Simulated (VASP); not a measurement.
Here is a VASP 6.6.1 calculation.

Contents of POSCAR:

```
PaH
1.0
    0.0000000000      2.4657538445      2.4657538445
    2.4657538445      0.0000000000      2.4657538445
    2.4657538445      2.4657538445      0.0000000000
Pa H
1 1
Direct
    0.5000000000      0.5000000000      0.5000000000
    0.0000000000      0.0000000000      0.0000000000
```

INCAR.step1

```
SYSTEM = PaH
  ALGO = Normal
  EDIFF = 1E-4
  ENCUT = 520
  GGA = PE
  ISMEAR = -5
  ISPIN = 2
  LASPH = .True.
  LCHARG = .False.
  LMAXMIX = 6
  LREAL = .False.
  LWAVE = .True.
  MAGMOM = 0.05 0
  NBANDS = 18
  NELM = 150
  PREC = Accurate
  SIGMA = 0.05
```

The input INCAR.step2:

```
SYSTEM = PaH
  ALGO = Normal
  EDIFF = 1E-7
  ENCUT = 520
  ISIF = 2
  ISMEAR = 0
  ISPIN = 2
  ISTART = 1
  LASPH = .True.
  LCHARG = .False.
  LMAXMIX = 6
  LMIXTAU = .True.
  LORBIT = 10
  LREAL = .False.
  LWAVE = .False.
  MAGMOM = 0.05 0
  METAGGA = R2SCAN
  NBANDS = 18
  NELM = 150
  PREC = Accurate
  SIGMA = 0.05
```

KPOINTS

```
k-points
0
Gamma
  12 12 12
  0 0 0
```

Potentials or basis: VASP PAW PBE potentials, release 64 (Pa, H).

Run with:

```console
$ cat potpaw_PBE.64/Pa/POTCAR potpaw_PBE.64/H/POTCAR > POTCAR
$ cp INCAR.step1 INCAR
$ mpirun -np 1 vasp_std > vasp.out
$ cp INCAR.step2 INCAR
$ mpirun -np 1 vasp_std > vasp.out
```

(1) Predict the net moment.

(2) What does it give for the pressure?

Results:

(1) 0.00 μB per cell.

(2) -0.1 GPa.

Caveat: the PAW data sets were made with another functional, which shifts forces and pressure a little.

Time and hardware: the r2SCAN single point behind this (2 atoms in its input) needed 6.4 min (wall time) on one MPI rank of Intel Xeon Platinum 8259CL (Skylake/Cascade Lake). The host was shared with other jobs, which can slow a run.
